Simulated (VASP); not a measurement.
Write the native input for VASP 6.6.1 that does the following.

- Task: electric field gradients
- Functional: PBEsol
- Potentials or basis: VASP PAW PBE potentials, release 64 (Al)
- Cutoff: 400 eV
- k mesh: 19 × 19 × 19
- Occupations: fermi-dirac, width 0.05 eV
- Spin: no spin polarisation
- Dipole correction: no
- Further INCAR settings: ALGO = Normal; EDIFF = 1e-08; NBANDS = 8

The structure of Al lies in POSCAR:

```
Al
1.0
   -1.6176214535      1.6176214535      1.6176214535
    1.6176214535     -1.6176214535      1.6176214535
    1.6176214535      1.6176214535     -1.6176214535
Al
1
Direct
    0.0000000000      0.0000000000      0.0000000000
```

This isn't the form of Al at room conditions, which is fcc.

These files were run (other wordings do the same):

INCAR

```
SYSTEM = Al
PREC     = Accurate       ! precision mode
ENCUT    = 400            ! plane-wave cutoff, eV
EDIFF    = 1E-8           ! SCF threshold, eV
ISMEAR   = -1             ! smearing method
SIGMA    = 0.05           ! smearing width, eV
LREAL    = .False.        ! projectors in reciprocal space
LASPH    = .True.         ! aspherical terms in the spheres
NELM     = 120            ! most SCF steps
ALGO     = Normal         ! electronic algorithm
ISIF     = 2              ! what is computed and relaxed
LWAVE    = .False.        ! write WAVECAR
LCHARG   = .False.        ! write CHGCAR
GGA      = PS             ! functional
LEFG     = .True.       
NBANDS   = 8              ! bands
GGA_COMPAT= .False.
```

KPOINTS

```
regular mesh
0
Gamma
  19 19 19
  0 0 0
```

Potentials or basis: VASP PAW PBE potentials, release 64 (Al).

Command:

```console
$ cat potpaw_PBE.64/Al/POTCAR > POTCAR
$ mpirun -np 1 vasp_std > vasp.out
```

It gave:

```
Pressure                                : -1.4 GPa
Band gap on the k mesh                  : zero (an odd number of electrons rules out a gap without spin polarisation)
Largest electric field gradient by atom : under 0.05 V/Å² on every atom
```

Caveat: the PAW data sets were made with another functional, which shifts forces and pressure a little.

Wall time 17 s on 1 thread of Intel Xeon 8259CL (shared host), peak memory 0.12 GiB.
